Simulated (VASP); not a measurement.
# TiSi2 (Fddd) in VASP: a series of runs, part 2 of 2

VASP 6.6.1.

### 3 Single point, r2SCAN

This run uses another cell than the first one, of 14.54 Å³/atom.

The input, POSCAR:

```
TiSi2
1.0
    0.0000000000      4.1717003661      4.3189950295
    2.4209565065      0.0000000000      4.3189950295
    2.4209565065      4.1717003661      0.0000000000
Ti Si
2 4
Direct
    0.7500000000      0.7500000000      0.7500000000
    0.5000000000      0.5000000000      0.5000000000
    0.4125656100      0.0874343900      0.4125656100
    0.0874343900      0.4125656100      0.0874343900
    0.1625656100      0.8374343900      0.1625656100
    0.8374343900      0.1625656100      0.8374343900
```

The input, INCAR.step1:

```
PREC = Accurate
ENCUT = 520
ISMEAR = -1
SIGMA = 0.05
LREAL = False
LASPH = True
NELM = 80
NBANDS = 29
GGA = PE
ALGO = Normal
EDIFF = 1E-4
LWAVE = True
LCHARG = False
```

The input, INCAR.step2:

```
PREC = Accurate
ENCUT = 520
EDIFF = 1E-6
ISMEAR = -1
SIGMA = 0.05
LREAL = False
LASPH = True
NELM = 80
ALGO = Normal
ISIF = 2
LWAVE = False
LCHARG = False
METAGGA = R2SCAN
LMIXTAU = True
NBANDS = 29
ISTART = 1
```

The input, KPOINTS:

```
regular mesh
0
Gamma
  7 7 7
```

Potentials or basis: VASP PAW PBE potentials, release 64 (Ti_sv, Si).

Started as:

```console
$ cat potpaw_PBE.64/Ti_sv/POTCAR potpaw_PBE.64/Si/POTCAR > POTCAR
$ cp INCAR.step1 INCAR
$ mpirun -np 1 vasp_std > vasp.out
$ cp INCAR.step2 INCAR
$ mpirun -np 1 vasp_std > vasp.out
```

OUTCAR:

```text
PREC = Accurate
   ENCUT = 520
   EDIFF = 1E-6
   ISMEAR = -1
   LREAL = False
   LASPH = True
   NELM = 80
   ISIF = 2
   METAGGA = R2SCAN
   ISTART = 1

 ion  position               nearest neighbor table
   1  0.750  0.750  0.750-   6 2.58   5 2.58   6 2.58   5 2.58   3 2.78   3 2.78   4 2.78   4 2.78
                             3 2.82   4 2.82
   2  0.500  0.500  0.500-   4 2.58   3 2.58   4 2.58   3 2.58   5 2.78   5 2.78   6 2.78   6 2.78
                             5 2.82   6 2.82
   3  0.413  0.087  0.413-   6 2.55   6 2.55   2 2.58   2 2.58   4 2.71   1 2.78   1 2.78   1 2.82
                             4 2.83   4 2.83
   4  0.087  0.413  0.087-   5 2.55   5 2.55   2 2.58   2 2.58   3 2.71   1 2.78   1 2.78   1 2.82
                             3 2.83   3 2.83
   5  0.163  0.837  0.163-   4 2.55   4 2.55   1 2.58   1 2.58   6 2.71   2 2.78   2 2.78   2 2.82
                             6 2.83   6 2.83
   6  0.837  0.163  0.837-   3 2.55   3 2.55   1 2.58   1 2.58   5 2.71   2 2.78   2 2.78   2 2.82
                             5 2.83   5 2.83

  LATTYP: Found a face centered orthorhombic cell.
 ALAT       =     4.8419130130
 B/A-ratio  =     1.7231620456
 C/A-ratio  =     1.7840035614

  Lattice vectors:

 A1 = (   0.0000000000,   4.1717003661,   4.3189950295)
 A2 = (   2.4209565065,   0.0000000000,   4.3189950295)
 A3 = (   2.4209565065,   4.1717003661,   0.0000000000)

Analysis of symmetry for initial positions (statically):
=====================================================================
 Subroutine PRICEL returns:
 Original cell was already a primitive cell.

 Routine SETGRP: Setting up the symmetry group for a
 face centered orthorhombic supercell.

 Subroutine GETGRP returns: Found  8 space group operations
 (whereof  4 operations were pure point group operations)
 out of a pool of  8 trial point group operations.

The static configuration has the point symmetry D_2 .
 The point group associated with its full space group is D_2h.

Analysis of symmetry for dynamics (positions and initial velocities):
[... 144 lines left out ...]
   LORBIT       =      0    0 simple, 1 ext, 2 COOP (PROOUT), +10 PAW based schemes
   METAGGA = R2SCAN    functional components
   LHFCALC =     F    Hartree Fock is set to
   AEXX    =    0.0000 exact exchange contribution
   IVDW    =     0    specifies the selected vdW correction
   LEPSILON=     F    determine dielectric tensor
   LRPA    =     F    only Hartree local field effects (RPA)
 non-spin polarized calculation
  energy-cutoff  :      520.00
  volume of cell :       87.24
 maximum number of plane-waves:      2365
 NGX is ok and might be reduce to    48

 number of electron      39.9999998 magnetization

 Free energy of the ion-electron system (eV)
  ---------------------------------------------------
  ext. energy  EPLUGINS =         0.00000000
  ---------------------------------------------------
  free energy    TOTEN  =       -64.05422356 eV

  energy without entropy =      -64.03462851  energy(sigma->0) =      -64.04442603

 E-fermi :   9.7620     XC(G=0): -12.3781

 val. band max:        9.7611290011   @ k =  -0.1429   0.1429   0.1429
 cond. band min:       9.7665607204   @ k =  -0.4286   0.1429   0.0000
 fundamental gap:      0.0054317193
 Fermi energy:         9.7619519344

 k-point     1 :       0.0000    0.0000    0.0000
  band No.  band energies     occupation
      1     -49.0123      2.00000
      2     -48.9870      2.00000
      3     -24.3290      2.00000
      4     -24.3268      2.00000
      5     -24.2435      2.00000
      6     -24.2301      2.00000
[... 757 lines left out ...]
     28      13.7984      0.00000
     29      13.9848      0.00000

 [... further k-points ...]

------------------------ aborting loop because EDIFF is reached ----------------------------------------

  FORCE on cell =-STRESS in cart. coord.  units (eV):
  Direction    XX          YY          ZZ          XY          YZ          ZX
  --------------------------------------------------------------------------------------
  -------------------------------------------------------------------------------------
  Total       -2.6957484     -2.8116068     -3.2498407      0.0000000      0.0000000      0.0000000
  in kB      -49.5082006    -51.6359740    -59.6842664      0.0000000      0.0000000      0.0000000
  external PRESSURE =     -53.6094803 kB  Pullay stress =       0.0000000 kB

 VOLUME and BASIS-vectors are now :
 -----------------------------------------------------------------------------
  energy-cutoff  :      520.00
  volume of cell :       87.24
      direct lattice vectors                 reciprocal lattice vectors
     0.000000000  4.171700366  4.318995029    -0.206529939  0.119855204  0.115767672
     2.420956507  0.000000000  4.318995029     0.206529939 -0.119855204  0.115767672
     2.420956507  4.171700366  0.000000000     0.206529939  0.119855204 -0.115767672

 POSITION                                       TOTAL-FORCE (eV/Angst)
 -----------------------------------------------------------------------------------
      3.63143      6.25755      6.47849        -0.000000      0.000000      0.000000
      2.42096      4.17170      4.31900         0.000000      0.000000      0.000000
      1.21048      3.44220      2.15950        -0.000000     -0.044993      0.000000
      1.21048      0.72950      2.15950        -0.000000      0.044993      0.000000
      2.42096      1.35635      4.31900         0.000000     -0.044993      0.000000
      2.42096      6.98705      4.31900         0.000000      0.044993      0.000000
 -----------------------------------------------------------------------------------
    total drift:                               -0.000000     -0.000000     -0.000000

  FREE ENERGIE OF THE ION-ELECTRON SYSTEM (eV)
  ---------------------------------------------------
  free  energy   TOTEN  =       -64.0542235634 eV

  energy  without entropy=      -64.0346285063  energy(sigma->0) =      -64.04442603
```

OSZICAR.step1:

```text
N       E                     dE             d eps       ncg     rms          rms(c)
DAV:   1     0.382534414283E+03    0.38253E+03   -0.18879E+04  3712   0.145E+03
DAV:   2     0.834554258488E+00   -0.38170E+03   -0.37137E+03  3742   0.424E+02
DAV:   3    -0.409397658317E+02   -0.41774E+02   -0.41016E+02  6257   0.118E+02
DAV:   4    -0.442860897379E+02   -0.33463E+01   -0.33291E+01  5256   0.297E+01
DAV:   5    -0.444961997755E+02   -0.21011E+00   -0.21006E+00  5725   0.622E+00    0.177E+01
DAV:   6    -0.415124582758E+02    0.29837E+01   -0.36980E+01  5309   0.412E+01    0.739E+00
DAV:   7    -0.407684390028E+02    0.74402E+00   -0.78920E+00  5087   0.202E+01    0.496E+00
DAV:   8    -0.407040163830E+02    0.64423E-01   -0.10290E+00  5097   0.777E+00    0.162E+00
DAV:   9    -0.406749603444E+02    0.29056E-01   -0.21613E-01  5119   0.376E+00    0.515E-01
DAV:  10    -0.406763836171E+02   -0.14233E-02   -0.89129E-03  5025   0.684E-01    0.288E-01
DAV:  11    -0.406759951592E+02    0.38846E-03   -0.91059E-03  5298   0.703E-01    0.176E-01
DAV:  12    -0.406757466062E+02    0.24855E-03   -0.18041E-03  5119   0.328E-01    0.179E-02
DAV:  13    -0.406757468441E+02   -0.23791E-06   -0.35439E-05  2827   0.549E-02
   1 F= -.40675747E+02 E0= -.40665121E+02  d E =-.212519E-01
```

Wall time 22 min (1 thread of AMD EPYC 7R13, shared host); peak memory 0.36 GiB.

What came out:

| Quantity | Value |
| --- | --- |
| Free energy | -64.0542 eV |
| Pressure | -5.4 GPa |
| Largest force | 0.045 eV/Å |
| Band gap on the k mesh | zero (bands 20 and 21 overlap by 1.90 eV) |

Forces in eV/Å, atoms in the order of the input:
```
Ti   0.000  0.000  0.000
Ti   0.000  0.000  0.000
Si   0.000 -0.045  0.000
Si   0.000  0.045  0.000
Si   0.000 -0.045  0.000
Si   0.000  0.045  0.000
```

Stress tensor (GPa, compression positive):
```
-4.95  0.00  0.00
 0.00 -5.16  0.00
 0.00  0.00 -5.97
```

Levels at points of the mesh, in eV from the Fermi level:
```csv
k point,band 17,band 18,band 19,band 20,band 21,band 22,band 23,band 24
"(0.00, 0.00, 0.00)",-2.37,-2.31,-1.99,-1.53,-0.94,2.15,3.21,3.35
```

Caveat: the cell stands under tension; the PAW data sets were made with another functional, which shifts forces and pressure a little.

### 4 Single point, r2SCAN

This run uses another cell than the first one, of 14.82 Å³/atom.

Changes to POSCAR since step 3:

```diff
@@ -2,5 +2,5 @@
 1.0
-    0.0000000000      4.1717003661      4.3189950295
-    2.4209565065      0.0000000000      4.3189950295
-    2.4209565065      4.1717003661      0.0000000000
+    0.0000000000      4.1982724224      4.3465052936
+    2.4363770274      0.0000000000      4.3465052936
+    2.4363770274      4.1982724224      0.0000000000
 Ti Si
```

The input, INCAR.step1:

```
PREC     = Accurate       # precision mode
ENCUT    = 520            # plane-wave cutoff, eV
ISMEAR   = -1             # smearing method
SIGMA    = 0.05           # smearing width, eV
LREAL    = F              # projectors in reciprocal space
LASPH    = T              # aspherical terms in the spheres
NELM     = 60             # most SCF steps
NBANDS   = 29             # bands
GGA      = PE             # functional
ALGO     = Normal         # electronic algorithm
EDIFF    = 1E-4           # SCF threshold, eV
LWAVE    = T              # write WAVECAR
LCHARG   = F              # write CHGCAR
```

The input, INCAR.step2:

```
PREC     = Accurate       # precision mode
ENCUT    = 520            # plane-wave cutoff, eV
EDIFF    = 1E-6           # SCF threshold, eV
ISMEAR   = -1             # smearing method
SIGMA    = 0.05           # smearing width, eV
LREAL    = F              # projectors in reciprocal space
LASPH    = T              # aspherical terms in the spheres
NELM     = 60             # most SCF steps
ALGO     = Normal         # electronic algorithm
ISIF     = 2              # what is computed and relaxed
LWAVE    = F              # write WAVECAR
LCHARG   = F              # write CHGCAR
METAGGA  = R2SCAN         # meta-GGA
LMIXTAU  = T            
NBANDS   = 29             # bands
ISTART   = 1
```

KPOINTS is that of step 3.

Started as:

```console
$ cat potpaw_PBE.64/Ti_sv/POTCAR potpaw_PBE.64/Si/POTCAR > POTCAR
$ cp INCAR.step1 INCAR
$ mpirun -np 1 vasp_std > vasp.out
$ cp INCAR.step2 INCAR
$ mpirun -np 1 vasp_std > vasp.out
```

Wall time 19 min (1 thread of AMD EPYC 7R13, shared host); peak memory 0.36 GiB.

Results (log left out):

- Free energy: -63.9862 eV
- Pressure: -7.7 GPa
- Largest force: 0.054 eV/Å
- Band gap on the k mesh: zero (bands 20 and 21 overlap by 1.87 eV)

Forces on the atoms (eV/Å):
```
Ti   0.000  0.000  0.000
Ti   0.000  0.000  0.000
Si   0.000 -0.054  0.000
Si   0.000  0.054  0.000
Si   0.000 -0.054  0.000
Si   0.000  0.054  0.000
```

Stress tensor (GPa, compression positive):
```
-7.22  0.00  0.00
 0.00 -7.05  0.00
 0.00  0.00 -8.77
```

Levels at points of the mesh, in eV from the Fermi level:
```csv
k point,band 17,band 18,band 19,band 20,band 21,band 22,band 23,band 24
"(0.00, 0.00, 0.00)",-2.33,-2.30,-1.98,-1.52,-0.92,2.09,3.13,3.21
```

Caveat: the cell stands under tension; the PAW data sets were made with another functional, which shifts forces and pressure a little.

### 5 Overview

| cell | gap on the mesh (eV) | pressure (GPa) | largest force (eV/Å) |
| --- | --- | --- | --- |
| a = 5.966, b = 4.919, c = 4.792 Å, angles 75.8, 53.1, 51.1°, 6 atoms | none | -2.8 | 0.03 |
| a = 6.005, b = 4.951, c = 4.823 Å, angles 75.8, 53.1, 51.1°, 6 atoms | none | -5.4 | 0.04 |
| a = 6.043, b = 4.983, c = 4.854 Å, angles 75.8, 53.1, 51.1°, 6 atoms | none | -7.7 | 0.05 |

Alike in all rows: task single point; level r2SCAN; potentials or basis VASP PAW PBE potentials, release 64 (Ti_sv, Si); no spin polarisation; k mesh 7 × 7 × 7; cutoff (eV) 520; smearing fermi-dirac 0.05 eV.

Caveats: the PAW data sets were made with another functional, which shifts forces and pressure a little; the cell stands under tension (at least some runs).

Total energies depend on the potentials used, so only differences within one code and one set of settings carry meaning.
